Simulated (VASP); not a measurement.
Write the native input for VASP 6.6.1 that does the following.

```yaml
Task: single point
Functional: r2SCAN
Potentials_or_basis: VASP PAW PBE potentials, release 64 (Ca_sv, O)
Cutoff: 520 eV
k_mesh: 10 × 10 × 10
Occupations: fermi-dirac, width 0.05 eV
Spin: no spin polarisation
Dipole_correction: no
Further_INCAR_settings: ALGO = Normal; EDIFF = 1e-06; NBANDS = 15
```

CaO:

```
CELL_PARAMETERS angstrom
0.00000 2.45070 2.45070
2.45070 0.00000 2.45070
2.45070 2.45070 0.00000
ATOMIC_POSITIONS crystal
Ca 0.00000 0.00000 0.00000
O 0.50000 0.50000 0.50000
```

These files were run (other wordings do the same):

POSCAR

```
CaO
1.0
    0.0000000000      2.4506962070      2.4506962070
    2.4506962070      0.0000000000      2.4506962070
    2.4506962070      2.4506962070      0.0000000000
Ca O
1 1
Direct
    0.0000000000      0.0000000000      0.0000000000
    0.5000000000      0.5000000000      0.5000000000
```

INCAR.step1

```
SYSTEM = CaO
PREC = Accurate
ENCUT = 520
ISMEAR = -1
SIGMA = 0.05
LREAL = .False.
LASPH = .True.
NELM = 100
NBANDS = 15
GGA = PE
ALGO = Normal
EDIFF = 1E-4
LWAVE = .True.
LCHARG = .False.
```

INCAR.step2

```
SYSTEM = CaO
PREC = Accurate
ENCUT = 520
EDIFF = 1E-6
ISMEAR = -1
SIGMA = 0.05
LREAL = .False.
LASPH = .True.
NELM = 100
ALGO = Normal
ISIF = 2
LWAVE = .False.
LCHARG = .False.
METAGGA = R2SCAN
LMIXTAU = .True.
NBANDS = 15
ISTART = 1
```

KPOINTS

```
regular mesh
0
Gamma
  10 10 10
  0 0 0
```

Potentials or basis: VASP PAW PBE potentials, release 64 (Ca_sv, O).

Command:

```console
$ cat potpaw_PBE.64/Ca_sv/POTCAR potpaw_PBE.64/O/POTCAR > POTCAR
$ cp INCAR.step1 INCAR
$ mpirun -np 1 vasp_std > vasp.out
$ cp INCAR.step2 INCAR
$ mpirun -np 1 vasp_std > vasp.out
```

It gave:

| Property | Result |
| --- | --- |
| Pressure | -5.9 GPa |
| Band gap on the k mesh | 4.20 eV (least direct gap 4.58 eV) |

Caveat: the cell stands under tension; the PAW data sets were made with another functional, which shifts forces and pressure a little.

Run time: 48 s on 1 thread of Intel(R) Xeon(R) 6975P-C (Granite Rapids), on a shared host, peak memory 0.17 GiB.
